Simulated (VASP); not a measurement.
# GaH3 (Pm-3m) in VASP: notebook, part 2 of 2

VASP 6.6.1.

## Step 3: Relaxation of cell and atoms, PBE

This run uses another cell than the first one, of 6.91 Å³/atom.

Contents of INCAR:

```
PREC = Accurate ; ENCUT = 600
EDIFF = 1E-7 ; ISMEAR = 0
SIGMA = 0.1 ; LREAL = F
LASPH = T ; NELM = 60
ALGO = Normal ; ISIF = 3
LWAVE = F ; LCHARG = F
GGA = PE ; IBRION = 2
NSW = 100 ; EDIFFG = -0.01
```

Contents of KPOINTS:

```
regular mesh
0
Gamma
  16 16 16
```

Contents of POSCAR:

```
GaH3
1.0
    3.0232697941      0.0000000000      0.0000000000
    0.0000000000      3.0232697941      0.0000000000
    0.0000000000      0.0000000000      3.0232697941
Ga H
1 3
Direct
    0.0000000000      0.0000000000      0.0000000000
    0.0000000000      0.5000000000      0.5000000000
    0.5000000000      0.0000000000      0.5000000000
    0.5000000000      0.5000000000      0.0000000000
```

Potentials or basis: VASP PAW PBE potentials, release 64 (Ga_d, H).

Launch:

```bash
$ cat potpaw_PBE.64/Ga_d/POTCAR potpaw_PBE.64/H/POTCAR > POTCAR
$ mpirun -np 1 vasp_std > vasp.out
```

OUTCAR:

```text
PREC = Accurate
   ENCUT = 600
   EDIFF = 1E-7
   ISMEAR = 0
   LREAL = F
   LASPH = T
   NELM = 60
   ISIF = 3
   GGA = PE
   IBRION = 2
   NSW = 100
   EDIFFG = -0.01

 ion  position               nearest neighbor table
   1  0.000  0.000  0.000-
   2  0.000  0.500  0.500-
   3  0.500  0.000  0.500-
   4  0.500  0.500  0.000-

  LATTYP: Found a simple cubic cell.
 ALAT       =     3.0232697941

[... 603 lines left out ...]

  FORCE on cell =-STRESS in cart. coord.  units (eV):
  Direction    XX          YY          ZZ          XY          YZ          ZX
  --------------------------------------------------------------------------------------
  -------------------------------------------------------------------------------------
  Total       -0.0294943     -0.0294943     -0.0294943      0.0000000      0.0000000     -0.0000000
  in kB       -1.7154583     -1.7154583     -1.7154583      0.0000000      0.0000000     -0.0000000
  external PRESSURE =      -1.7154583 kB  Pullay stress =       0.0000000 kB

 VOLUME and BASIS-vectors are now :
 -----------------------------------------------------------------------------
  energy-cutoff  :      600.00
  volume of cell :       27.55
      direct lattice vectors                 reciprocal lattice vectors
     3.020109437 -0.000000000 -0.000000000     0.331113829  0.000000000  0.000000000
    -0.000000000  3.020109437  0.000000000     0.000000000  0.331113829  0.000000000
    -0.000000000 -0.000000000  3.020109437     0.000000000 -0.000000000  0.331113829

 POSITION                                       TOTAL-FORCE (eV/Angst)
 -----------------------------------------------------------------------------------
      0.00000      0.00000      0.00000        -0.000000      0.000000      0.000000
     -0.00000      1.51005      1.51005        -0.000000      0.000000     -0.000000
      1.51005     -0.00000      1.51005         0.000000     -0.000000      0.000000
      1.51005      1.51005      0.00000         0.000000      0.000000      0.000000
 -----------------------------------------------------------------------------------
    total drift:                                0.000000      0.000000      0.000000

  FREE ENERGIE OF THE ION-ELECTRON SYSTEM (eV)
  ---------------------------------------------------
  free  energy   TOTEN  =        -9.8780016401 eV

  energy  without entropy=       -9.8713986664  energy(sigma->0) =       -9.87470015

 reached required accuracy - stopping structural energy minimisation
```

OSZICAR:

```text
N       E                     dE             d eps       ncg     rms          rms(c)
DAV:   1     0.549982259685E+02    0.54998E+02   -0.89277E+03  4088   0.235E+03
DAV:   2    -0.675455820494E+01   -0.61753E+02   -0.58815E+02  4252   0.317E+02
DAV:   3    -0.101740065205E+02   -0.34194E+01   -0.33652E+01  4800   0.620E+01
DAV:   4    -0.102144290402E+02   -0.40423E-01   -0.40367E-01  4352   0.700E+00
[... 11 lines left out ...]
DAV:   1    -0.987941413331E+01   -0.16202E-02   -0.18676E-02  4272   0.302E+00    0.213E-01
DAV:   2    -0.987829427625E+01    0.11199E-02   -0.20524E-03  4676   0.116E+00    0.996E-02
DAV:   3    -0.987803597822E+01    0.25830E-03   -0.25955E-04  4560   0.394E-01    0.268E-02
DAV:   4    -0.987800172347E+01    0.34255E-04   -0.30366E-05  4696   0.979E-02    0.120E-03
DAV:   5    -0.987800164013E+01    0.83336E-07   -0.57429E-07  4400   0.883E-03
   2 F= -.98780016E+01 E0= -.98747002E+01  d E =-.207644E-03
```

CONTCAR:

```text
GaH3
   1.00000000000000
     3.0201094368370924   -0.0000000000000000   -0.0000000000000000
    -0.0000000000000000    3.0201094368370924    0.0000000000000000
    -0.0000000000000000   -0.0000000000000000    3.0201094368370924
  Ga              H
     1     3
Direct
     0.0000000000000000    0.0000000000000000    0.0000000000000000
     0.0000000000000000    0.5000000000000000    0.5000000000000000
     0.5000000000000000    0.0000000000000000    0.5000000000000000
     0.5000000000000000    0.5000000000000000    0.0000000000000000

  0.00000000E+00  0.00000000E+00  0.00000000E+00
  0.00000000E+00  0.00000000E+00  0.00000000E+00
  0.00000000E+00  0.00000000E+00  0.00000000E+00
  0.00000000E+00  0.00000000E+00  0.00000000E+00
```

Run time: 71 s. Hardware: 1 thread of AMD EPYC 7R43 (Zen 3), shared host; peak memory 0.16 GiB.

Results:

```
Free energy                           : -9.8780 eV
Relaxed volume                        : 6.89 Å³/atom
Relaxed cell                          : a = 3.020 Å, b = 3.020 Å, c = 3.020 Å, α = 90.00°, β = 90.00°, γ = 90.00°
Space group after relaxing (to 0.1 Å) : Pm-3m (No. 221)
Energy gained by relaxing             : 0.1 meV/atom
Ionic steps                           : 2
Pressure after relaxing               : -0.2 GPa
Band gap on the k mesh                : zero (bands 8 and 9 overlap by 5.17 eV)
```

The path:
| step | energy change (eV) | largest force (eV/Å) | pressure (GPa) | volume (Å³) |
| --- | --- | --- | --- | --- |
| 1 | 0.0000 | 0.0000 | -0.50 | 27.63 |
| 2 | -0.0002 | 0.0000 | -0.17 | 27.55 |

Final structure:
```xyz
4
Lattice="3.0201 0.0000 0.0000 0.0000 3.0201 0.0000 0.0000 0.0000 3.0201" Properties=species:S:1:pos:R:3 pbc="T T T"
Ga    0.0000    0.0000    0.0000
H     0.0000    1.5101    1.5101
H     1.5101    0.0000    1.5101
H     1.5101    1.5101    0.0000
```
